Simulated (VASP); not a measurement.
# CdTe in VASP: notebook

Runs on CdTe. Level: PBE+D3(BJ). Tasks: single point.

All numbers are computed with VASP 6.6.1; they aren't measurements. Logs are shortened: lines on timing, memory, paths and dates and some standing lists are left out, and cuts for length are marked.

## Step 1: The cell of the first run

The cell holds a slab with vacuum, 4 atoms: a = 4.680 Å, b = 4.680 Å, c = 18.560 Å, α = 90.00°, β = 90.00°, γ = 120.00°.

## Step 2: Single point, PBE+D3(BJ) (layers slid over each other, then relaxed in part)

File INCAR:

```
SYSTEM = CdTe
  PREC = Accurate
  ENCUT = 400
  EDIFF = 1E-6
  ISMEAR = 0
  SIGMA = 0.05
  LREAL = .FALSE.
  LASPH = .TRUE.
  NELM = 120
  ALGO = Normal
  ISIF = 2
  LWAVE = .FALSE.
  LCHARG = .TRUE.
  LDIPOL = .TRUE.
  IDIPOL = 3
  DIPOL = 0.5 0.5 0.360
  GGA = PE
  IVDW = 12
  LELF = .TRUE.
  LVHAR = .TRUE.
  LVACPOTAV = .TRUE.
  NBANDS = 26
  GGA_COMPAT = .FALSE.
  NELMDL = -8
```

File KPOINTS:

```
regular mesh
0
G
  6 6 1
  0 0 0
```

File POSCAR:

```
CdTe
1.0
    4.6795460501      0.0000000000      0.0000000000
   -2.3397730250      4.0526057576      0.0000000000
    0.0000000000      0.0000000000     18.5599064158
Cd Te
2 2
Direct
    0.3333333333      0.6666666666      0.2759764074
    0.8888888889      1.4444444444      0.4732001752
    0.6666666667      0.3333333333      0.2424581191
    1.2222222222      1.1111111111      0.4467854128
```

Potentials or basis: VASP PAW PBE potentials, release 64 (Cd, Te).

Run with:

```sh
$ cat potpaw_PBE.64/Cd/POTCAR potpaw_PBE.64/Te/POTCAR > POTCAR
$ mpirun -np 1 vasp_std > vasp.out
```

OUTCAR:

```text
SYSTEM = CdTe
   PREC = Accurate
   ENCUT = 400
   EDIFF = 1E-6
   ISMEAR = 0
   LREAL = .FALSE.
   LASPH = .TRUE.
   NELM = 120
   ISIF = 2
   GGA = PE
   IVDW = 12
   NELMDL = -8
 IVDW          = 12

 ion  position               nearest neighbor table
   1  0.333  0.667  0.276-   3 2.77   3 2.77   3 2.77
   2  0.889  0.444  0.473-   4 2.75   4 2.75   4 2.75
   3  0.667  0.333  0.242-   1 2.77   1 2.77   1 2.77
   4  0.222  0.111  0.447-   2 2.75   2 2.75   2 2.75

  LATTYP: Found a hexagonal cell.
 ALAT       =     4.6795460501
 C/A-ratio  =     3.9661766798

  Lattice vectors:

 A1 = (   4.6795460501,   0.0000000000,   0.0000000000)
 A2 = (  -2.3397730250,   4.0526057576,   0.0000000000)
 A3 = (   0.0000000000,   0.0000000000,  18.5599064158)

Analysis of symmetry for initial positions (statically):
=====================================================================
 Subroutine PRICEL returns:
 Original cell was already a primitive cell.

 Routine SETGRP: Setting up the symmetry group for a
 hexagonal supercell.

 Subroutine GETGRP returns: Found  2 space group operations
 (whereof  2 operations were pure point group operations)
 out of a pool of 24 trial point group operations.

The static configuration has the point symmetry C_1h.

Analysis of symmetry for dynamics (positions and initial velocities):
=====================================================================
 Subroutine PRICEL returns:
 Original cell was already a primitive cell.

 Routine SETGRP: Setting up the symmetry group for a
 hexagonal supercell.

 Subroutine GETGRP returns: Found  2 space group operations
 (whereof  2 operations were pure point group operations)
 out of a pool of 24 trial point group operations.

The dynamic configuration has the point symmetry C_1h.

 Subroutine INISYM returns: Found  2 space group operations
 (whereof  2 operations are pure point group operations),
 and found     1 'primitive' translations

----------------------------------------------------------------------------------------

                                     Primitive cell

  volume of cell :     351.9767

  direct lattice vectors                    reciprocal lattice vectors
     4.679546050  0.000000000  0.000000000     0.213695942  0.123377409  0.000000000
    -2.339773025  4.052605758  0.000000000     0.000000000  0.246754819  0.000000000
     0.000000000  0.000000000 18.559906416     0.000000000  0.000000000  0.053879582

  length of vectors
     4.679546050  4.679546050 18.559906416     0.246754819  0.246754819  0.053879582

  position of ions in fractional coordinates (direct lattice)
     0.333333333  0.666666667  0.275976407
     0.888888889  0.444444444  0.473200175
     0.666666667  0.333333333  0.242458119
     0.222222222  0.111111111  0.446785413

  ion indices of the primitive-cell ions
   primitive index   ion index
                 1           1
                 2           2
                 3           3
                 4           4

----------------------------------------------------------------------------------------

 KPOINTS: regular mesh

Automatic generation of k-mesh.
 Grid dimensions read from file:
 generate k-points for:    6    6    1

 Generating k-lattice:

  Cartesian coordinates                     Fractional coordinates (reciprocal lattice)
     0.035615990  0.020562902  0.000000000     0.166666667  0.000000000  0.000000000
     0.000000000  0.041125803  0.000000000     0.000000000  0.166666667  0.000000000
     0.000000000  0.000000000  0.053879582     0.000000000  0.000000000  1.000000000

  Length of vectors
     0.041125803  0.041125803  0.053879582

  Shift w.r.t. Gamma in fractional coordinates (k-lattice)
     0.000000000  0.000000000  0.000000000

 Subroutine IBZKPT returns following result:
 ===========================================

 Found     13 irreducible k-points:

 Following reciprocal coordinates:
            Coordinates               Weight
  0.000000  0.000000  0.000000      1.000000
  0.166667  0.000000  0.000000      2.000000
  0.000000  0.166667  0.000000      4.000000
  0.333333 -0.000000  0.000000      2.000000
  0.000000  0.333333  0.000000      4.000000
  0.500000 -0.000000  0.000000      1.000000
  0.000000  0.500000  0.000000      2.000000
  0.166667  0.166667  0.000000      4.000000
 -0.166667  0.333333  0.000000      2.000000
  0.333333  0.166667  0.000000      4.000000
 -0.166667  0.500000  0.000000      4.000000
  0.500000  0.333333  0.000000      4.000000
  0.333333  0.333333  0.000000      2.000000
   k-points           NKPTS =     13   k-points in BZ     NKDIM =     13   number of bands    NBANDS=     26
   number of dos      NEDOS =    301   number of ions     NIONS =      4
   total plane-waves  NPLWV = 129024
   dimension x,y,z NGX =    32 NGY =   32 NGZ =  126
   dimension x,y,z NGXF=    64 NGYF=   64 NGZF=  252
   ions per type =               2   2
   NGX,Y,Z   is equivalent  to a cutoff of  11.37, 11.37, 11.29 a.u.
   NGXF,Y,Z  is equivalent  to a cutoff of  22.74, 22.74, 22.57 a.u.
 SYSTEM =  CdTe
   PREC   = accura    normal or accurate (medium, high low for compatibility)
   ISTART =      0    job   : 0-new  1-cont  2-samecut
   ICHARG =      2    charge: 1-file 2-atom 10-const
   ISPIN  =      1    spin polarized calculation?
   LNONCOLLINEAR =      F non collinear calculations
   LSORBIT =      F    spin-orbit coupling
   LASPH  =      T    aspherical Exc in radial PAW
   ENCUT  =  400.0 eV  29.40 Ry    5.42 a.u.   7.63  7.63 30.27*2*pi/ulx,y,z
   NELM   =    120;   NELMIN=  2; NELMDL= -8     # of ELM steps
   EDIFF  = 0.1E-05   stopping-criterion for ELM
   LREAL  =      F    real-space projection
   EDIFFG = 0.1E-04   stopping-criterion for IOM
   NSW    =      0    number of steps for IOM
   IBRION =     -1    ionic relax: 0-MD 1-quasi-New 2-CG
   NFREE  =      0    steps in history (QN), initial steepest desc. (CG)
   ISIF   =      2    stress and relaxation
   ISYM   =      2    0-nonsym 1-usesym 2-fastsym
   POTIM  = 0.5000    time-step for ionic-motion
   TEBEG  =    0.0;   TEEND  =   0.0 temperature during run
   PSTRESS=    0.0 pullay stress
   NELECT =      36.0000    total number of electrons
   NUPDOWN=      -1.0000    fix difference up-down
   EMIN   =  10.00;   EMAX   =-10.00  energy-range for DOS
   EFERMI =   0.00;   METHOD = LEGACY
   ISMEAR =     0;   SIGMA  =   0.05  broadening in eV -4-tet -1-fermi 0-gaus
   EFERMI_NEDOS =   21; number of points for ismear=-14 and -15
   IALGO  =     38    algorithm
   IMIX   =      4    mixing-type and parameters
     AMIX     =   0.40;   BMIX     =  1.00
     AMIX_MAG =   1.60;   BMIX_MAG =  1.00
  volume/ion in A,a.u.               =      87.99       593.81
  Fermi-wavevector in a.u.,A,eV,Ry     =   0.765604  1.446782  7.975055  0.586150
  Thomas-Fermi vector in A             =   1.865761
   LORBIT       =      0    0 simple, 1 ext, 2 COOP (PROOUT), +10 PAW based schemes
   GGA     = PE    functional components
   LHFCALC =     F    Hartree Fock is set to
   AEXX    =    0.0000 exact exchange contribution
   IVDW    =    12    specifies the selected vdW correction
   LEPSILON=     F    determine dielectric tensor
   LRPA    =     F    only Hartree local field effects (RPA)
 non-spin polarized calculation
 Gauss-broadening in eV      SIGMA  =   0.05
  energy-cutoff  :      400.00
  volume of cell :      351.98
 maximum number of plane-waves:      6421
 NGX is ok and might be reduce to    32
   NGX = 15   NGY = 15   NGZ = 61

 number of electron      36.0000010 magnetization

 dipolmoment           0.000000      0.000000     -0.145470 electrons x Angstroem

 Free energy of the ion-electron system (eV)
  ---------------------------------------------------
  ext. energy  EPLUGINS =         0.00000000
  ---------------------------------------------------
  free energy    TOTEN  =        -8.58443182 eV

  energy without entropy =       -8.58443182  energy(sigma->0) =       -8.58443182

 E-fermi :  -2.0191     XC(G=0):  -4.0037

 val. band max:       -2.2318593132   @ k =   0.0000   0.0000   0.0000
 cond. band min:      -1.5166523024   @ k =   0.0000   0.0000   0.0000
 fundamental gap:      0.7152070108
 Fermi energy:        -2.0191180163

 k-point     1 :       0.0000    0.0000    0.0000
  band No.  band energies     occupation
      1     -13.3915      2.00000
      2     -12.5551      2.00000
      3     -10.9863      2.00000
      4     -10.9815      2.00000
      5     -10.7045      2.00000
      6     -10.6974      2.00000
[... 18 lines left out ...]
     25       3.0187      0.00000
     26       3.0672      0.00000

 k-point     2 :       0.1667    0.0000    0.0000
  band No.  band energies     occupation
      1     -13.3158      2.00000
      2     -12.4891      2.00000
      3     -10.9546      2.00000
      4     -10.9464      2.00000
      5     -10.7180      2.00000
      6     -10.6982      2.00000
[... 18 lines left out ...]
     25       3.0007      0.00000
     26       3.2783      0.00000

 k-point     3 :       0.0000    0.1667    0.0000
  band No.  band energies     occupation
      1     -13.3155      2.00000
      2     -12.4891      2.00000
      3     -10.9522      2.00000
      4     -10.9477      2.00000
      5     -10.7138      2.00000
      6     -10.7025      2.00000
[... 18 lines left out ...]
     25       3.0253      0.00000
     26       3.2938      0.00000

 k-point     4 :       0.3333   -0.0000    0.0000
  band No.  band energies     occupation
      1     -13.1655      2.00000
      2     -12.3597      2.00000
      3     -10.8900      2.00000
      4     -10.8564      2.00000
      5     -10.7381      2.00000
      6     -10.6981      2.00000
[... 18 lines left out ...]
     25       3.9820      0.00000
     26       4.1372      0.00000
[... 177 lines left out ...]
      1     -13.0913      2.00000
      2     -12.2973      2.00000
      3     -10.8607      2.00000
      4     -10.8082      2.00000
      5     -10.7373      2.00000
      6     -10.7106      2.00000
[... 18 lines left out ...]
     25       3.9941      0.00000
     26       4.3850      0.00000

 k-point    12 :       0.5000    0.3333    0.0000
  band No.  band energies     occupation
      1     -13.0916      2.00000
      2     -12.2974      2.00000
      3     -10.8595      2.00000
      4     -10.8109      2.00000
      5     -10.7414      2.00000
      6     -10.7060      2.00000
[... 18 lines left out ...]
     25       4.0065      0.00000
     26       4.4292      0.00000

 k-point    13 :       0.3333    0.3333    0.0000
  band No.  band energies     occupation
      1     -13.0562      2.00000
      2     -12.2670      2.00000
      3     -10.8371      2.00000
      4     -10.8043      2.00000
      5     -10.7397      2.00000
      6     -10.7176      2.00000
[... 18 lines left out ...]
     25       4.2110      0.00000
     26       4.4631      0.00000

------------------------ aborting loop because EDIFF is reached ----------------------------------------

 Edisp (eV)   -0.93267

 E8    (eV) :    -0.4377

  FORCE on cell =-STRESS in cart. coord.  units (eV):
  Direction    XX          YY          ZZ          XY          YZ          ZX
  --------------------------------------------------------------------------------------
  -------------------------------------------------------------------------------------
  Total      -0.11242    -0.34332    -0.25764     0.19996    -0.23950    -0.41482
  in kB      -0.51172    -1.56275    -1.17277     0.91022    -1.09018    -1.88826
  external pressure =       -1.08 kB  Pullay stress =        0.00 kB

 VOLUME and BASIS-vectors are now :
 -----------------------------------------------------------------------------
  energy-cutoff  :      400.00
  volume of cell :      351.98
      direct lattice vectors                 reciprocal lattice vectors
     4.679546050  0.000000000  0.000000000     0.213695942  0.123377409  0.000000000
    -2.339773025  4.052605758  0.000000000     0.000000000  0.246754819  0.000000000
     0.000000000  0.000000000 18.559906416     0.000000000  0.000000000  0.053879582

 POSITION                                       TOTAL-FORCE (eV/Angst)
 -----------------------------------------------------------------------------------
      0.00000      2.70174      5.12210        -0.013337     -0.007700      0.005410
      3.11970      1.80116      8.78255        -0.023212     -0.013401      0.008233
      2.33977      1.35087      4.50000         0.117859      0.068046     -0.008948
      0.77992      0.45029      8.29230        -0.081310     -0.046944     -0.004695
 -----------------------------------------------------------------------------------
    total drift:                               -0.000440     -0.000254      0.000314

  FREE ENERGIE OF THE ION-ELECTRON SYSTEM (eV)
  ---------------------------------------------------
  free  energy   TOTEN  =        -9.5170992298 eV

  energy  without entropy=       -9.5170992298  energy(sigma->0) =       -9.51709923

 vacuum level on the upper side and lower side of the slab         2.166         3.554
```

Run time: 5 min. Hardware: 1 thread of Intel Xeon 8481C, shared host; peak memory 0.38 GiB.

Results:

| Property | Result |
| --- | --- |
| Free energy | -9.5171 eV |
| Largest force | 0.136 eV/Å |
| Band gap on the k mesh | 0.72 eV |
| Dispersion energy per atom | -0.233 eV |

Forces on the atoms (eV/Å):
```
Cd  -0.013 -0.008  0.005
Cd  -0.023 -0.013  0.008
Te   0.118  0.068 -0.009
Te  -0.081 -0.047 -0.005
```

Caveat: the cell differs from its parent crystal (layers slid over each other, then relaxed in part); semilocal functionals underestimate gaps, and a narrow one can read as zero; spin-orbit coupling is left out, which moves the levels of the heavy elements.

## Step 3: Single point, PBE+D3(BJ) (layers slid over each other, then relaxed in part)

File INCAR:

```
PREC = Accurate
ENCUT = 400
EDIFF = 1E-6
ISMEAR = 0
SIGMA = 0.05
LREAL = F
LASPH = T
NELM = 120
ALGO = Normal
ISIF = 2
LWAVE = F
LCHARG = F
LDIPOL = T
IDIPOL = 3
DIPOL = 0.5 0.5 0.355
GGA = PE
IVDW = 12
NBANDS = 26
GGA_COMPAT = F
NELMDL = -8
```

File KPOINTS:

```
Automatic mesh
0
Gamma
  6 6 1
```

File POSCAR:

```
CdTe
1.0
    4.6795460501      0.0000000000      0.0000000000
   -2.3397730250      4.0526057576      0.0000000000
    0.0000000000      0.0000000000     18.5599064158
Cd Te
2 2
Direct
    0.3333333333      0.6666666666      0.2770566725
    0.4444444444      1.2222222222      0.4613680219
    0.6666666667      0.3333333334      0.2424581191
    0.7777777778      0.8888888889      0.4386625254
```

Potentials or basis: VASP PAW PBE potentials, release 64 (Cd, Te).

Run with:

```sh
$ cat potpaw_PBE.64/Cd/POTCAR potpaw_PBE.64/Te/POTCAR > POTCAR
$ mpirun -np 1 vasp_std > vasp.out
```

Run time: 2 min. Hardware: 1 thread of Intel Xeon 8481C, shared host; peak memory 0.38 GiB.

The run converged. Its results:

```
Free energy                : -9.5753 eV
Largest force              : 0.107 eV/Å
Band gap on the k mesh     : 0.64 eV
Dispersion energy per atom : -0.241 eV
```

Forces on the atoms (eV/Å):
```
Cd   0.028  0.016  0.004
Cd   0.064  0.037  0.009
Te   0.001  0.001 -0.009
Te  -0.093 -0.054 -0.004
```

Levels at points of the mesh, in eV from the valence-band top:
| k point | band 16 | band 17 | band 18 | band 19 | band 20 | band 21 |
| --- | --- | --- | --- | --- | --- | --- |
| (0.00, 0.00, 0.00) | -0.92 | -0.03 | 0.00 | 0.64 | 1.37 | 3.41 |
| (0.50, 0.00, 0.00) | -1.61 | -1.01 | -0.15 | 1.44 | 2.58 | 2.79 |
| (0.00, 0.50, 0.00) | -1.35 | -0.93 | -0.54 | 1.44 | 2.64 | 2.92 |

Caveat: the cell differs from its parent crystal (layers slid over each other, then relaxed in part); semilocal functionals underestimate gaps, and a narrow one can read as zero; spin-orbit coupling is left out, which moves the levels of the heavy elements.
